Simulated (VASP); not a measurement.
# Ge4W (Im-3m) in VASP: notebook

Ge4W is run at these levels: PBE; tasks: single point.

All numbers are computed with VASP 6.6.1; they aren't measurements. Logs are shortened: lines on timing, memory, paths and dates and some standing lists are left out, and cuts for length are marked.

### Step 1. The cell of the first run

The structure is cubic, space group Im-3m (No. 229). Conventional cell: a = 5.921 Å, b = 5.921 Å, c = 5.921 Å, α = 90.00°, β = 90.00°, γ = 90.00°. Ge (site symmetry -3m) has 2 W at 2.56 Å and 6 Ge at 2.96 Å within 3.4 Å. W (site symmetry m-3m) has 8 Ge at 2.56 Å within 3.4 Å.

### Step 2. Single point, PBE

INCAR

```
PREC = Accurate
ENCUT = 500
EDIFF = 1E-6
ISMEAR = 0
SIGMA = 0.1
LREAL = False
LASPH = True
NELM = 120
ALGO = Normal
ISIF = 2
LWAVE = False
LCHARG = False
GGA = PE
NBANDS = 43
GGA_COMPAT = False
```

KPOINTS

```
regular mesh
0
Gamma
  10 10 10
```

POSCAR

```
Ge4W
1.0
   -2.9604594905      2.9604594905      2.9604594905
    2.9604594905     -2.9604594905      2.9604594905
    2.9604594905      2.9604594905     -2.9604594905
Ge W
4 1
Direct
    0.0000000000      0.0000000000      0.5000000000
    0.0000000000      0.5000000000      0.0000000000
    0.5000000000      0.0000000000      0.0000000000
    0.5000000000      0.5000000000      0.5000000000
    0.0000000000      0.0000000000      0.0000000000
```

Potentials or basis: VASP PAW PBE potentials, release 64 (Ge_d, W_sv).

Run with:

```console
cat potpaw_PBE.64/Ge_d/POTCAR potpaw_PBE.64/W_sv/POTCAR > POTCAR
mpirun -np 1 vasp_std > vasp.out
```

OUTCAR:

```text
PREC = Accurate
   ENCUT = 500
   EDIFF = 1E-6
   ISMEAR = 0
   LREAL = False
   LASPH = True
   NELM = 120
   ISIF = 2
   GGA = PE

 ion  position               nearest neighbor table
   1  0.000  0.000  0.500-   5 2.56   5 2.56
   2  0.000  0.500  0.000-   5 2.56   5 2.56
   3  0.500  0.000  0.000-   5 2.56   5 2.56
   4  0.500  0.500  0.500-   5 2.56   5 2.56
   5  0.000  0.000  0.000-   1 2.56   2 2.56   3 2.56   4 2.56   1 2.56   2 2.56   3 2.56   4 2.56

  LATTYP: Found a body centered cubic cell.
 ALAT       =     5.9209189810

  Lattice vectors:

 A1 = (  -2.9604594905,   2.9604594905,   2.9604594905)
 A2 = (   2.9604594905,  -2.9604594905,   2.9604594905)
 A3 = (   2.9604594905,   2.9604594905,  -2.9604594905)

Analysis of symmetry for initial positions (statically):
=====================================================================
 Subroutine PRICEL returns:
 Original cell was already a primitive cell.

 Routine SETGRP: Setting up the symmetry group for a
 body centered cubic supercell.

 Subroutine GETGRP returns: Found 48 space group operations
 (whereof 48 operations were pure point group operations)
 out of a pool of 48 trial point group operations.

The static configuration has the point symmetry O_h .

Analysis of symmetry for dynamics (positions and initial velocities):
=====================================================================
 Subroutine PRICEL returns:
 Original cell was already a primitive cell.

 Routine SETGRP: Setting up the symmetry group for a
 body centered cubic supercell.

 Subroutine GETGRP returns: Found 48 space group operations
 (whereof 48 operations were pure point group operations)
 out of a pool of 48 trial point group operations.

The dynamic configuration has the point symmetry O_h .

 Subroutine INISYM returns: Found 48 space group operations
 (whereof 48 operations are pure point group operations),
 and found     1 'primitive' translations

----------------------------------------------------------------------------------------

                                     Primitive cell

  volume of cell :     103.7857

  direct lattice vectors                    reciprocal lattice vectors
    -2.960459490  2.960459490  2.960459490     0.000000000  0.168892701  0.168892701
     2.960459490 -2.960459490  2.960459490     0.168892701  0.000000000  0.168892701
     2.960459490  2.960459490 -2.960459490     0.168892701  0.168892701  0.000000000

  length of vectors
     5.127666251  5.127666251  5.127666251     0.238850349  0.238850349  0.238850349

  position of ions in fractional coordinates (direct lattice)
     0.000000000  0.000000000  0.500000000
     0.000000000  0.500000000  0.000000000
     0.500000000  0.000000000  0.000000000
     0.500000000  0.500000000  0.500000000
     0.000000000  0.000000000  0.000000000

  ion indices of the primitive-cell ions
   primitive index   ion index
                 1           1
                 2           2
                 3           3
                 4           4
                 5           5

----------------------------------------------------------------------------------------

 KPOINTS: regular mesh

Automatic generation of k-mesh.
 Grid dimensions read from file:
 generate k-points for:   10   10   10

 Generating k-lattice:

  Cartesian coordinates                     Fractional coordinates (reciprocal lattice)
     0.000000000  0.016889270  0.016889270     0.100000000  0.000000000  0.000000000
     0.016889270  0.000000000  0.016889270     0.000000000  0.100000000  0.000000000
     0.016889270  0.016889270  0.000000000     0.000000000  0.000000000  0.100000000

  Length of vectors
     0.023885035  0.023885035  0.023885035

  Shift w.r.t. Gamma in fractional coordinates (k-lattice)
     0.000000000  0.000000000  0.000000000

 Subroutine IBZKPT returns following result:
 ===========================================

 Found     47 irreducible k-points:

 Following reciprocal coordinates:
            Coordinates               Weight
  0.000000  0.000000  0.000000      1.000000
  0.100000  0.000000  0.000000     12.000000
  0.200000  0.000000  0.000000     12.000000
  0.300000  0.000000  0.000000     12.000000
  0.400000  0.000000  0.000000     12.000000
  0.500000  0.000000  0.000000      6.000000
[... 16 lines left out ...]
  0.300000  0.300000  0.100000      8.000000
 -0.300000  0.300000  0.100000     24.000000
 [... further k-points ...]
   k-points           NKPTS =     47   k-points in BZ     NKDIM =     47   number of bands    NBANDS=     43
   number of dos      NEDOS =    301   number of ions     NIONS =      5
   total plane-waves  NPLWV =  64000
   dimension x,y,z NGX =    40 NGY =   40 NGZ =   40
   dimension x,y,z NGXF=    80 NGYF=   80 NGZF=   80
   ions per type =               4   1
   NGX,Y,Z   is equivalent  to a cutoff of  12.97, 12.97, 12.97 a.u.
   NGXF,Y,Z  is equivalent  to a cutoff of  25.94, 25.94, 25.94 a.u.
 SYSTEM =  unknown system
   PREC   = accura    normal or accurate (medium, high low for compatibility)
   ISTART =      0    job   : 0-new  1-cont  2-samecut
   ICHARG =      2    charge: 1-file 2-atom 10-const
   ISPIN  =      1    spin polarized calculation?
   LNONCOLLINEAR =      F non collinear calculations
   LSORBIT =      F    spin-orbit coupling
   LASPH  =      T    aspherical Exc in radial PAW
   ENCUT  =  500.0 eV  36.75 Ry    6.06 a.u.   9.35  9.35  9.35*2*pi/ulx,y,z
   NELM   =    120;   NELMIN=  2; NELMDL= -5     # of ELM steps
   EDIFF  = 0.1E-05   stopping-criterion for ELM
   LREAL  =      F    real-space projection
   EDIFFG = 0.1E-04   stopping-criterion for IOM
   NSW    =      0    number of steps for IOM
   IBRION =     -1    ionic relax: 0-MD 1-quasi-New 2-CG
   NFREE  =      0    steps in history (QN), initial steepest desc. (CG)
   ISIF   =      2    stress and relaxation
   ISYM   =      2    0-nonsym 1-usesym 2-fastsym
   POTIM  = 0.5000    time-step for ionic-motion
   TEBEG  =    0.0;   TEEND  =   0.0 temperature during run
   PSTRESS=    0.0 pullay stress
   NELECT =      70.0000    total number of electrons
   NUPDOWN=      -1.0000    fix difference up-down
   EMIN   =  10.00;   EMAX   =-10.00  energy-range for DOS
   EFERMI =   0.00;   METHOD = LEGACY
   ISMEAR =     0;   SIGMA  =   0.10  broadening in eV -4-tet -1-fermi 0-gaus
   EFERMI_NEDOS =   21; number of points for ismear=-14 and -15
   IALGO  =     38    algorithm
   IMIX   =      4    mixing-type and parameters
     AMIX     =   0.40;   BMIX     =  1.00
     AMIX_MAG =   1.60;   BMIX_MAG =  1.00
  volume/ion in A,a.u.               =      20.76       140.08
  Fermi-wavevector in a.u.,A,eV,Ry     =   1.435693  2.713067 28.044543  2.061216
  Thomas-Fermi vector in A             =   2.554964
   LORBIT       =      0    0 simple, 1 ext, 2 COOP (PROOUT), +10 PAW based schemes
   GGA     = PE    functional components
   LHFCALC =     F    Hartree Fock is set to
   AEXX    =    0.0000 exact exchange contribution
   IVDW    =     0    specifies the selected vdW correction
   LEPSILON=     F    determine dielectric tensor
   LRPA    =     F    only Hartree local field effects (RPA)
 non-spin polarized calculation
 Gauss-broadening in eV      SIGMA  =   0.10
  energy-cutoff  :      500.00
  volume of cell :      103.79
 maximum number of plane-waves:      2659
 NGX is ok and might be reduce to    40

 number of electron      69.9999963 magnetization

 Free energy of the ion-electron system (eV)
  ---------------------------------------------------
  ext. energy  EPLUGINS =         0.00000000
  ---------------------------------------------------
  free energy    TOTEN  =       -28.97564553 eV

  energy without entropy =      -28.95749698  energy(sigma->0) =      -28.96657125

 E-fermi :   6.3842     XC(G=0): -10.8191

 val. band max:        6.3648157527   @ k =   0.3000   0.1000   0.1000
 cond. band min:       6.3888271055   @ k =   0.4000   0.2000   0.0000
 fundamental gap:      0.0240113527
 Fermi energy:         6.3842382935

 k-point     1 :       0.0000    0.0000    0.0000
  band No.  band energies     occupation
      1     -68.1736      2.00000
      2     -32.4561      2.00000
      3     -32.4561      2.00000
      4     -32.4561      2.00000
      5     -18.6447      2.00000
      6     -18.6447      2.00000
[... 35 lines left out ...]
     42      10.4107      0.00000
     43      10.4123      0.00000

 k-point     2 :       0.1000    0.0000    0.0000
  band No.  band energies     occupation
      1     -68.1736      2.00000
      2     -32.4568      2.00000
      3     -32.4565      2.00000
      4     -32.4561      2.00000
      5     -18.6433      2.00000
      6     -18.6421      2.00000
[... 35 lines left out ...]
     42      10.0185      0.00000
     43      10.5611      0.00000

 k-point     3 :       0.2000    0.0000    0.0000
  band No.  band energies     occupation
      1     -68.1736      2.00000
      2     -32.4588      2.00000
      3     -32.4575      2.00000
      4     -32.4562      2.00000
      5     -18.6392      2.00000
      6     -18.6347      2.00000
[... 35 lines left out ...]
     42      10.1916      0.00000
     43      10.8282      0.00000

 k-point     4 :       0.3000    0.0000    0.0000
  band No.  band energies     occupation
      1     -68.1735      2.00000
      2     -32.4612      2.00000
      3     -32.4587      2.00000
      4     -32.4562      2.00000
      5     -18.6330      2.00000
      6     -18.6241      2.00000
[... 863 lines left out ...]
     42      10.7055      0.00000
     43      11.0718      0.00000

 k-point    23 :       0.3000    0.3000    0.1000
  band No.  band energies     occupation
      1     -68.1735      2.00000
      2     -32.4613      2.00000
      3     -32.4613      2.00000
      4     -32.4581      2.00000
      5     -18.5999      2.00000
      6     -18.5980      2.00000
[... 35 lines left out ...]
     42       9.7313      0.00000
     43       9.7313      0.00000

 k-point    24 :      -0.3000    0.3000    0.1000
  band No.  band energies     occupation
      1     -68.1735      2.00000
      2     -32.4613      2.00000
      3     -32.4591      2.00000
      4     -32.4570      2.00000
      5     -18.6343      2.00000
      6     -18.6217      2.00000
[... 35 lines left out ...]
     42      10.9136      0.00000
     43      11.2639      0.00000

 [... further k-points ...]

------------------------ aborting loop because EDIFF is reached ----------------------------------------

  FORCE on cell =-STRESS in cart. coord.  units (eV):
  Direction    XX          YY          ZZ          XY          YZ          ZX
  --------------------------------------------------------------------------------------
  -------------------------------------------------------------------------------------
  Total       -0.0169812     -0.0169812     -0.0169812      0.0000000     -0.0000000      0.0000000
  in kB       -0.2621448     -0.2621448     -0.2621448      0.0000000     -0.0000000      0.0000000
  external PRESSURE =      -0.2621448 kB  Pullay stress =       0.0000000 kB

 VOLUME and BASIS-vectors are now :
 -----------------------------------------------------------------------------
  energy-cutoff  :      500.00
  volume of cell :      103.79
      direct lattice vectors                 reciprocal lattice vectors
    -2.960459490  2.960459490  2.960459490     0.000000000  0.168892701  0.168892701
     2.960459490 -2.960459490  2.960459490     0.168892701  0.000000000  0.168892701
     2.960459490  2.960459490 -2.960459490     0.168892701  0.168892701  0.000000000

 POSITION                                       TOTAL-FORCE (eV/Angst)
 -----------------------------------------------------------------------------------
      1.48023      1.48023     -1.48023         0.000000      0.000000      0.000000
      1.48023     -1.48023      1.48023         0.000000     -0.000000      0.000000
     -1.48023      1.48023      1.48023        -0.000000     -0.000000     -0.000000
      1.48023      1.48023      1.48023        -0.000000      0.000000      0.000000
      0.00000      0.00000      0.00000         0.000000     -0.000000     -0.000000
 -----------------------------------------------------------------------------------
    total drift:                                0.000000     -0.000000      0.000000

  FREE ENERGIE OF THE ION-ELECTRON SYSTEM (eV)
  ---------------------------------------------------
  free  energy   TOTEN  =       -28.9756455263 eV

  energy  without entropy=      -28.9574969779  energy(sigma->0) =      -28.96657125
```

Run time: 5.6 min. Hardware: 1 thread of Intel Xeon 8481C, shared host; peak memory 0.33 GiB.

Results:

```yaml
Free_energy: -28.9756 eV
Pressure: 0.0 GPa
Band_gap_on_the_k_mesh: zero (bands 35 and 36 overlap by 2.62 eV)
```

Levels at points of the mesh, in eV from the Fermi level:
```
           k point  band 32  band 33  band 34  band 35  band 36  band 37  band 38  band 39
(0.00, 0.00, 0.00)    -2.69    -2.69    -2.69    -1.71    -1.71     1.67     1.67     1.67
(0.50, 0.00, 0.00)    -3.13    -2.74    -0.91    -0.22     0.96     1.00     1.49     1.75
(0.50, 0.50, 0.50)    -4.12    -4.12    -3.81     0.92     0.92     2.46     2.46     2.46
```

Caveat: spin-orbit coupling is left out, which moves the levels of the heavy elements.

### Step 3. Single point, PBE

This run uses another cell than the first one, of 18.48 Å³/atom.

INCAR

```
PREC = Accurate ; ENCUT = 520
EDIFF = 1E-6 ; ISMEAR = 0
SIGMA = 0.1 ; LREAL = F
LASPH = T ; NELM = 60
ALGO = Normal ; ISIF = 2
LWAVE = F ; LCHARG = F
GGA = PE ; NBANDS = 43
```

KPOINTS

```
regular mesh
0
Gamma
  4 4 4
```

Changes to POSCAR since step 2:

```diff
@@ -2,5 +2,5 @@
 1.0
-   -2.9604594905      2.9604594905      2.9604594905
-    2.9604594905     -2.9604594905      2.9604594905
-    2.9604594905      2.9604594905     -2.9604594905
+   -2.8477344400      2.8477344400      2.8477344400
+    2.8477344400     -2.8477344400      2.8477344400
+    2.8477344400      2.8477344400     -2.8477344400
 Ge W
```

Potentials or basis: VASP PAW PBE potentials, release 64 (Ge_d, W_sv).

Run with:

```console
cat potpaw_PBE.64/Ge_d/POTCAR potpaw_PBE.64/W_sv/POTCAR > POTCAR
mpirun -np 1 vasp_std > vasp.out
```

It took 38 s on 1 thread of Oxide Virtual Turin-like, shared host; peak memory 0.2 GiB.

It converged, with:

```yaml
Free_energy: -28.6459 eV
Pressure: 14.3 GPa
Band_gap_on_the_k_mesh: zero (bands 35 and 36 overlap by 3.05 eV)
```

Levels at points of the mesh, in eV from the Fermi level:
```csv
k point,band 31,band 32,band 33,band 34,band 35,band 36,band 37,band 38,band 39,band 40
"(0.00, 0.00, 0.00)",-3.43,-3.11,-3.11,-3.11,-2.07,-2.07,2.00,2.19,2.19,2.19
"(0.50, 0.00, 0.00)",-3.89,-3.56,-3.19,-0.97,-0.22,1.04,1.10,1.58,2.27,2.30
"(0.50, 0.50, 0.50)",-4.64,-4.64,-4.64,-3.15,0.98,0.98,2.77,2.77,2.77,5.63
```

Caveat: the k points lie up to 0.39 Å⁻¹ apart, too coarse for converged energies and pressures of a metal; spin-orbit coupling is left out, which moves the levels of the heavy elements.

The gap in the log of VASP goes by the Fermi energy; the results here count the filled bands.